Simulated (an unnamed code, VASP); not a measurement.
## Two plane-wave programs on TiCo2

```xyz
6
Lattice="0.0000 3.3520 3.3520 3.3520 0.0000 3.3520 3.3520 3.3520 0.0000" Properties=species:S:1:pos:R:3 pbc="T T T"
Ti    3.3520    3.3520    3.3520
Ti    5.0280    5.0280    5.0280
Co    0.8380    0.8380    0.8380
Co    0.8380    2.5140    2.5140
Co    2.5140    2.5140    0.8380
Co    2.5140    0.8380    2.5140
```

Alike in both runs: task relaxation of cell and atoms; functional PBEsol; k mesh 2 × 2 × 2; occupations gaussian, width 0.1 eV; collinear spin.

|  | VASP | unnamed code |
| --- | --- | --- |
| version | VASP 6.6.1 | unnamed code |
| potentials or method | VASP PAW PBE potentials, release 64 (Ti_sv, Co_sv) | scalar-relativistic, plane waves, PAW |
| plane-wave cutoff (eV) | 690 | 420 |
| valence electrons in the cell | 92 | 92 |

The unnamed code gave:

```
gap on the k mesh at the Fermi level, each at its own relaxed structure (eV)  : none
net moment per atom (μB)                                                      : 0.15
size of the moment on the site where the two differ most (μB)                 : 0.18
relaxed volume (Å³/atom)                                                      : 11.74
relaxed length of the cell vector where the two differ most in proportion (Å) : 4.636
```

**Question.** What did VASP give for the same quantities?

**Answer.** gap on the k mesh at the Fermi level, each at its own relaxed structure (eV): none; net moment per atom (μB): 0.00; size of the moment on the site where the two differ most (μB): 0.00; relaxed volume (Å³/atom): 11.72; relaxed length of the cell vector where the two differ most in proportion (Å): 4.633.

The net moments are unlike, so the other rows may belong to different states. VASP's potentials were made for PBE, not for PBEsol. Site moments also hang on the region over which each program counts them. A gap of «none» marks a metal or a gap that the smearing closes. The unnamed code's warnings: seeded moment not kept.

The k mesh is coarse, so the values compare programs but aren't converged.

How long it took:

- unnamed code: 12 s of wall time on 1 thread of a virtual AMD Turin (Zen 5), started by `dft run input.yaml --threads 1 --pin off --max-ram 2560MiB --backend cpu --events-out ev --progress --plain --runs-dir out`.

Each run was timed once on a host shared with other jobs, which can slow it. The unnamed code's time covers its whole relaxation, of 5 steps. The unnamed code was a development build. These times show the scale of the cost.
